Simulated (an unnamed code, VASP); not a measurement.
Tl: VASP beside the unnamed code

```xyz
1
Lattice="1.7646 1.0188 2.8817 -1.7646 1.0188 2.8817 0.0000 -2.0376 2.8817" Properties=species:S:1:pos:R:3 pbc="T T T"
Tl    0.0000    0.0000    4.3225
```

Alike in both runs: functional PBE; k mesh 18 × 18 × 18; occupations gaussian, width 0.1 eV; no spin polarisation.

The unnamed code relaxed the structure, and its values are those at the end. VASP's run is a single point on that final structure, the one shown.

```csv
,VASP,unnamed code
version,VASP 6.6.1,unnamed code
potentials or method,"VASP PAW PBE potentials, release 64 (Tl_d)","scalar-relativistic, plane waves, PAW"
plane-wave cutoff (eV),520,420
valence electrons in the cell,13,13
```

```csv
,VASP,unnamed code,unnamed code less VASP
gap on the k mesh at the Fermi level (eV),none,none,-
pressure (GPa),0.0,0.0,+0.05
```

A gap of «none» marks a metal or a gap that the smearing closes.

Neither program's run includes spin-orbit coupling.
